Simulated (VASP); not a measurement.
# Ga2AsN (R3m) in VASP: relaxation of shape and atoms at fixed volume with PBE

Aim: the relaxation of shape and atoms at fixed volume of Ga2AsN with PBE.

Everything below comes from runs of VASP 6.6.1. Logs are shortened: lines on timing, memory, paths and dates and some standing lists are left out, and cuts for length are marked.

## 1. The cell of the first run

The structure is trigonal, space group R3m (No. 160). Conventional cell: a = 3.655 Å, b = 3.655 Å, c = 18.401 Å, α = 90.00°, β = 90.00°, γ = 120.00°. Within 2.6 Å of Ga (site symmetry 3m) lie 1 N at 1.98 Å and 3 As at 2.39 Å. Ga (site symmetry 3m) has 3 N at 2.18 Å and 1 As at 2.51 Å within 2.9 Å. Within 3.2 Å of As (site symmetry 3m) lie 4 Ga at 2.39 to 2.51 Å. Within 2.6 Å of N (site symmetry 3m) lie 4 Ga at 1.98 to 2.18 Å.

## 2. Relaxation of shape and atoms at fixed volume, PBE (17.74 Å³/atom)

The input, INCAR:

```
SYSTEM = Ga2AsN
PREC = Accurate
ENCUT = 600
EDIFF = 1E-7
ISMEAR = -1
SIGMA = 0.15
LREAL = .FALSE.
LASPH = .TRUE.
NELM = 120
ALGO = Normal
ISIF = 4
LWAVE = .FALSE.
LCHARG = .FALSE.
GGA = PE
IBRION = 2
NSW = 80
EDIFFG = -0.001
GGA_COMPAT = .FALSE.
NELMIN = 4
```

The input, KPOINTS:

```
Automatic mesh
0
G
  12 12 12
  0 0 0
```

The input, POSCAR:

```
Ga2AsN
1.0
    1.8275687305      1.0551472985      6.1336143249
   -1.8275687305      1.0551472985      6.1336143249
    0.0000000000     -2.1102945971      6.1336143249
Ga As N
2 1 1
Direct
   -0.0166510945     -0.0166510945     -0.0166510945
    0.5135181780      0.5135181780      0.5135181780
    0.3772936315      0.3772936315      0.3772936315
    0.8758392850      0.8758392850      0.8758392850
```

Potentials or basis: VASP PAW PBE potentials, release 64 (Ga_d, As, N).

The run is started by

```console
cat potpaw_PBE.64/Ga_d/POTCAR potpaw_PBE.64/As/POTCAR potpaw_PBE.64/N/POTCAR > POTCAR
mpirun -np 1 vasp_std > vasp.out
```

OUTCAR:

```text
SYSTEM = Ga2AsN
   PREC = Accurate
   ENCUT = 600
   EDIFF = 1E-7
   ISMEAR = -1
   LREAL = .FALSE.
   LASPH = .TRUE.
   NELM = 120
   ISIF = 4
   GGA = PE
   IBRION = 2
   NSW = 80
   EDIFFG = -0.001
   NELMIN = 4

 ion  position               nearest neighbor table
   1  0.983  0.983  0.983-   4 1.98   3 2.39   3 2.39   3 2.39
   2  0.514  0.514  0.514-   4 2.18   4 2.18   4 2.18   3 2.51
   3  0.377  0.377  0.377-   1 2.39   1 2.39   1 2.39   2 2.51
   4  0.876  0.876  0.876-   1 1.98   2 2.18   2 2.18   2 2.18

  LATTYP: Found a trigonal (rhomboedric) cell.
 ALAT       =     6.4864911911
 COS(alpha) =     0.8412339032

  Lattice vectors:

 A1 = (   1.8275687305,   1.0551472985,   6.1336143249)
 A2 = (  -1.8275687305,   1.0551472985,   6.1336143249)
 A3 = (   0.0000000000,  -2.1102945971,   6.1336143249)

Analysis of symmetry for initial positions (statically):
=====================================================================
 Subroutine PRICEL returns:
 Original cell was already a primitive cell.

 Routine SETGRP: Setting up the symmetry group for a
 trigonal (rhombohedral) supercell.

 Subroutine GETGRP returns: Found  6 space group operations
 (whereof  6 operations were pure point group operations)
 out of a pool of 12 trial point group operations.

The static configuration has the point symmetry C_3v.

Analysis of symmetry for dynamics (positions and initial velocities):
=====================================================================
 Subroutine PRICEL returns:
 Original cell was already a primitive cell.

 Routine SETGRP: Setting up the symmetry group for a
 trigonal (rhombohedral) supercell.

 Subroutine GETGRP returns: Found  6 space group operations
 (whereof  6 operations were pure point group operations)
 out of a pool of 12 trial point group operations.

The dynamic configuration has the point symmetry C_3v.

 Subroutine INISYM returns: Found  6 space group operations
 (whereof  6 operations are pure point group operations),
 and found     1 'primitive' translations

----------------------------------------------------------------------------------------

                                     Primitive cell

  volume of cell :      70.9667

  direct lattice vectors                    reciprocal lattice vectors
     1.827568730  1.055147299  6.133614325     0.273587522  0.157955829  0.054345336
    -1.827568730  1.055147299  6.133614325    -0.273587522  0.157955829  0.054345336
     0.000000000 -2.110294597  6.133614325     0.000000000 -0.315911659  0.054345336

  length of vectors
     6.486491191  6.486491191  6.486491191     0.320552011  0.320552011  0.320552011

  position of ions in fractional coordinates (direct lattice)
     0.983348906  0.983348906  0.983348906
     0.513518178  0.513518178  0.513518178
     0.377293632  0.377293632  0.377293632
     0.875839285  0.875839285  0.875839285

  ion indices of the primitive-cell ions
   primitive index   ion index
                 1           1
                 2           2
                 3           3
                 4           4

----------------------------------------------------------------------------------------

 KPOINTS: Automatic mesh

Automatic generation of k-mesh.
 Grid dimensions read from file:
 generate k-points for:   12   12   12

 Generating k-lattice:

  Cartesian coordinates                     Fractional coordinates (reciprocal lattice)
     0.022798960  0.013162986  0.004528778     0.083333333 -0.000000000  0.000000000
    -0.022798960  0.013162986  0.004528778    -0.000000000  0.083333333  0.000000000
     0.000000000 -0.026325972  0.004528778     0.000000000  0.000000000  0.083333333

  Length of vectors
     0.026712668  0.026712668  0.026712668

  Shift w.r.t. Gamma in fractional coordinates (k-lattice)
     0.000000000  0.000000000  0.000000000

 Subroutine IBZKPT returns following result:
 ===========================================

 Found    189 irreducible k-points:

 Following reciprocal coordinates:
            Coordinates               Weight
  0.000000  0.000000  0.000000      1.000000
  0.083333 -0.000000 -0.000000      6.000000
  0.166667 -0.000000  0.000000      6.000000
  0.250000 -0.000000  0.000000      6.000000
  0.333333 -0.000000  0.000000      6.000000
  0.416667 -0.000000  0.000000      6.000000
[... 16 lines left out ...]
  0.500000  0.166667  0.000000     12.000000
 -0.416667  0.166667 -0.000000     12.000000
 [... further k-points ...]
   k-points           NKPTS =    189   k-points in BZ     NKDIM =    189   number of bands    NBANDS=     22
   number of dos      NEDOS =    301   number of ions     NIONS =      4
   total plane-waves  NPLWV = 157464
   dimension x,y,z NGX =    54 NGY =   54 NGZ =   54
   dimension x,y,z NGXF=   108 NGYF=  108 NGZF=  108
   ions per type =               2   1   1
   NGX,Y,Z   is equivalent  to a cutoff of  13.84, 13.84, 13.84 a.u.
   NGXF,Y,Z  is equivalent  to a cutoff of  27.68, 27.68, 27.68 a.u.
 SYSTEM =  Ga2AsN
   PREC   = accura    normal or accurate (medium, high low for compatibility)
   ISTART =      0    job   : 0-new  1-cont  2-samecut
   ICHARG =      2    charge: 1-file 2-atom 10-const
   ISPIN  =      1    spin polarized calculation?
   LNONCOLLINEAR =      F non collinear calculations
   LSORBIT =      F    spin-orbit coupling
   LASPH  =      T    aspherical Exc in radial PAW
   ENCUT  =  600.0 eV  44.10 Ry    6.64 a.u.  12.96 12.96 12.96*2*pi/ulx,y,z
   NELM   =    120;   NELMIN=  4; NELMDL= -5     # of ELM steps
   EDIFF  = 0.1E-06   stopping-criterion for ELM
   LREAL  =      F    real-space projection
   EDIFFG = -.1E-02   stopping-criterion for IOM
   NSW    =     80    number of steps for IOM
   IBRION =      2    ionic relax: 0-MD 1-quasi-New 2-CG
   NFREE  =      1    steps in history (QN), initial steepest desc. (CG)
   ISIF   =      4    stress and relaxation
   ISYM   =      2    0-nonsym 1-usesym 2-fastsym
   POTIM  = 0.5000    time-step for ionic-motion
   TEBEG  =    0.0;   TEEND  =   0.0 temperature during run
   PSTRESS=    0.0 pullay stress
   NELECT =      36.0000    total number of electrons
   NUPDOWN=      -1.0000    fix difference up-down
   EMIN   =  10.00;   EMAX   =-10.00  energy-range for DOS
   EFERMI =   0.00;   METHOD = LEGACY
   ISMEAR =    -1;   SIGMA  =   0.15  broadening in eV -4-tet -1-fermi 0-gaus
   EFERMI_NEDOS =   21; number of points for ismear=-14 and -15
   IALGO  =     38    algorithm
   IMIX   =      4    mixing-type and parameters
     AMIX     =   0.40;   BMIX     =  1.00
     AMIX_MAG =   1.60;   BMIX_MAG =  1.00
  volume/ion in A,a.u.               =      17.74       119.73
  Fermi-wavevector in a.u.,A,eV,Ry     =   1.305642  2.467306 23.193870  1.704701
  Thomas-Fermi vector in A             =   2.436498
   LORBIT       =      0    0 simple, 1 ext, 2 COOP (PROOUT), +10 PAW based schemes
   GGA     = PE    functional components
   LHFCALC =     F    Hartree Fock is set to
   AEXX    =    0.0000 exact exchange contribution
   IVDW    =     0    specifies the selected vdW correction
   LEPSILON=     F    determine dielectric tensor
   LRPA    =     F    only Hartree local field effects (RPA)
 conjugate gradient relaxation of ions
 non-spin polarized calculation
  energy-cutoff  :      600.00
  volume of cell :       70.97
 maximum number of plane-waves:      2403
 NGX is ok and might be reduce to    54
   NGX = 25   NGY = 25   NGZ = 25

--------------------------------------- Ionic step        1  -------------------------------------------

 number of electron      35.9999997 magnetization

 Free energy of the ion-electron system (eV)
  ---------------------------------------------------
  ext. energy  EPLUGINS =         0.00000000
  ---------------------------------------------------
  free energy    TOTEN  =       -19.04098369 eV

  energy without entropy =      -18.99700373  energy(sigma->0) =      -19.01899371

------------------------ aborting loop because EDIFF is reached ----------------------------------------

  FORCE on cell =-STRESS in cart. coord.  units (eV):
  Direction    XX          YY          ZZ          XY          YZ          ZX
  --------------------------------------------------------------------------------------
  -------------------------------------------------------------------------------------
  Total       -0.6374953     -0.6374953     -0.7644040      0.0000000      0.0000000      0.0000000
  in kB      -14.3923937    -14.3923937    -17.2575447      0.0000000      0.0000000      0.0000000
  external PRESSURE =     -15.3474440 kB  Pullay stress =       0.0000000 kB
[... 213 lines left out ...]
  energy  without entropy=      -18.9981005631  energy(sigma->0) =      -19.01980461

--------------------------------------- Ionic step        7  -------------------------------------------

 number of electron      35.9999997 magnetization

 Free energy of the ion-electron system (eV)
  ---------------------------------------------------
  ext. energy  EPLUGINS =         0.00000000
  ---------------------------------------------------
  free energy    TOTEN  =       -19.04150991 eV

  energy without entropy =      -18.99814816  energy(sigma->0) =      -19.01982904

 E-fermi :   4.8442     XC(G=0): -10.1732

 val. band max:        4.8110629589   @ k =   0.3333   0.3333   0.2500
 cond. band min:       4.8750547527   @ k =   0.2500   0.1667   0.0833
 fundamental gap:      0.0639917938
 Fermi energy:         4.8442425134

 k-point     1 :       0.0000    0.0000    0.0000
  band No.  band energies     occupation
      1     -11.2079      2.00000
      2     -10.6112      2.00000
      3     -10.6112      2.00000
      4     -10.5567      2.00000
      5     -10.5567      2.00000
      6     -10.5296      2.00000
[... 574 lines left out ...]
      6     -10.2580      2.00000
[... 14 lines left out ...]
     21       8.6419      0.00000
     22       9.4138      0.00000

 [... further k-points ...]

------------------------ aborting loop because EDIFF is reached ----------------------------------------

  FORCE on cell =-STRESS in cart. coord.  units (eV):
  Direction    XX          YY          ZZ          XY          YZ          ZX
  --------------------------------------------------------------------------------------
  -------------------------------------------------------------------------------------
  Total       -0.6286349     -0.6286349     -0.6300780     -0.0000000      0.0000000      0.0000000
  in kB      -14.1923578    -14.1923578    -14.2249379     -0.0000000      0.0000000      0.0000000
  external PRESSURE =     -14.2032178 kB  Pullay stress =       0.0000000 kB
[... 19 lines left out ...]
  FREE ENERGIE OF THE ION-ELECTRON SYSTEM (eV)
  ---------------------------------------------------
  free  energy   TOTEN  =       -19.0415099113 eV

  energy  without entropy=      -18.9981481603  energy(sigma->0) =      -19.01982904

 reached required accuracy - stopping structural energy minimisation
```

Wall time 34 min (1 thread of Intel Xeon 6975P-C (Granite Rapids), shared host); peak memory 0.67 GiB.

Results:

| Quantity | Value |
| --- | --- |
| Free energy | -19.0415 eV |
| Energy gained by relaxing | 0.1 meV/atom |
| Ionic steps | 7 |
| Pressure after relaxing | -1.4 GPa |
| Band gap on the k mesh | zero (bands 18 and 19 overlap by 0.60 eV) |

The path:
```tsv
step	energy change (eV)	largest force (eV/Å)	pressure (GPa)	volume (Å³)
1	0.0000	0.0906	-1.53	70.97
2	-0.0005	0.0332	-1.45	70.97
3	-0.0005	0.0363	-1.44	70.97
4	-0.0005	0.0076	-1.41	70.97
5	-0.0005	0.0077	-1.42	70.97
6	-0.0005	0.0028	-1.42	70.97
7	-0.0005	0.0007	-1.42	70.97
```

Final structure:
```yaml
crystal:
  lattice:
    - [1.82873, 1.05582, 6.12581]
    - [-1.82873, 1.05582, 6.12581]
    - [0.00000, -2.11164, 6.12581]
  atoms:
    - { symbol: Ga, position: [0.98339, 0.98339, 0.98339] }
    - { symbol: Ga, position: [0.51349, 0.51349, 0.51349] }
    - { symbol: As, position: [0.37699, 0.37699, 0.37699] }
    - { symbol: N, position: [0.87614, 0.87614, 0.87614] }
```

Levels at points of the mesh, in eV from the Fermi level:
```csv
k point,band 14,band 15,band 16,band 17,band 18,band 19,band 20,band 21,band 22
"(0.00, 0.00, 0.00)",-2.71,-2.71,-1.94,-1.48,0.40,0.40,3.14,5.02,5.08
"(0.50, 0.00, 0.00)",-6.43,-4.23,-3.90,-3.60,-1.53,1.54,3.00,3.18,4.05
"(0.50, 0.50, 0.00)",-7.07,-3.74,-3.63,-1.98,-1.20,0.37,1.43,2.22,5.17
"(0.50, 0.50, 0.50)",-4.98,-2.68,-2.68,-0.04,0.25,0.25,3.27,3.62,5.34
```

Caveat: semilocal functionals underestimate gaps, and a narrow one can read as zero.

The gap in the log of VASP goes by the Fermi energy; the results here count the filled bands.